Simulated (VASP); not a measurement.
Write the native input for VASP 6.6.1 that does the following.

```
Task                   : single point
Functional             : PBE
Potentials or basis    : VASP PAW PBE potentials, release 64 (Rb_sv, Na_pv, Sn_d)
Cutoff                 : 400 eV
k mesh                 : 3 × 3 × 2
Occupations            : fermi-dirac, width 0.1 eV
Spin                   : no spin polarisation
Dipole correction      : no
Further INCAR settings : ALGO = Normal; EDIFF = 1e-06; NBANDS = 39
```

The structure of RbNaSn lies in POSCAR:

```
RbNaSn
1.0
    4.7609730000     -0.1022370000      0.0947500000
   -0.1022370000      4.8495090000      0.0781240000
    0.1525160000      0.1257540000      7.7884410000
Rb Na Sn
2 2 2
Direct
    0.9907288155      0.4764857629      0.6764885901
    0.5175545286      0.9807519955      0.3700923509
   -0.0003175945      0.9905114516      0.9930366521
    0.5584327869      0.4907950118      0.9909320266
    0.0074017637      0.4938896828      0.2408613027
    0.5016209758      1.0049058704      0.7952125652
```

These files were run (other wordings do the same):

INCAR

```
SYSTEM = RbNaSn
ALGO = Normal ; EDIFF = 1E-6
ENCUT = 400 ; GGA = PE
GGA_COMPAT = .False. ; ISIF = 2
ISMEAR = -1 ; LASPH = .True.
LCHARG = .False. ; LREAL = .False.
LWAVE = .False. ; NBANDS = 39
NELM = 120 ; PREC = Accurate
SIGMA = 0.1
```

KPOINTS

```
k-points
0
Gamma
  3 3 2
  0 0 0
```

Potentials or basis: VASP PAW PBE potentials, release 64 (Rb_sv, Na_pv, Sn_d).

Run with:

```console
$ cat potpaw_PBE.64/Rb_sv/POTCAR potpaw_PBE.64/Na_pv/POTCAR potpaw_PBE.64/Sn_d/POTCAR > POTCAR
$ mpirun -np 1 vasp_std > vasp.out
```

Results of the run:

| Property | Result |
| --- | --- |
| Pressure | 8.5 GPa |
| Largest force | 0.810 eV/Å |
| Band gap on the k mesh | zero (bands 30 and 31 overlap by 0.70 eV) |

Caveat: the k points lie up to 0.44 Å⁻¹ apart, too coarse for converged energies and pressures of a metal; spin-orbit coupling is left out, which moves the levels of the heavy elements.

It took 39 s on 1 thread of Intel Xeon 8481C, on a shared host, peak memory 0.24 GiB.
